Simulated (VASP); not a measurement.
Sc3Al, 4 atoms in the cell. It takes space group Pm-3m (No. 221, cubic). The conventional cell has a = 5.219 Å, b = 5.219 Å, c = 5.219 Å, α = 90.00°, β = 90.00°, γ = 90.00°. Al (site symmetry m-3m) has 6 Sc at 2.61 Å within 3.4 Å. Sc (site symmetry 4/mmm) has 2 Al at 2.61 Å within 3.4 Å. 

- Program: VASP 6.6.1
- Task: single point
- Functional: PBEsol
- Potentials or basis: VASP PAW PBE potentials, release 64 (Al, Sc_sv)
- Cutoff: 500 eV
- k mesh: 5 × 5 × 5
- Occupations: methfessel-paxton, width 0.1 eV
- Spin: no spin polarisation
- Dipole correction: no
- Further INCAR settings: ALGO = Normal; EDIFF = 1e-06; NBANDS = 26

Potentials or basis: VASP PAW PBE potentials, release 64 (Al, Sc_sv).

The run is started by

```sh
$ cat potpaw_PBE.64/Al/POTCAR potpaw_PBE.64/Sc_sv/POTCAR > POTCAR
$ mpirun -np 1 vasp_std > vasp.out
```

Hardware: 1 thread of Intel(R) Xeon(R) Processor (Emerald Rapids) (shared host).

Task: How long does it take, and how much memory?

Result: It took 50 s on 1 thread of Intel(R) Xeon(R) Processor (Emerald Rapids), on a shared host, peak memory 0.24 GiB. Counts: scf iterations 14, k points 10.
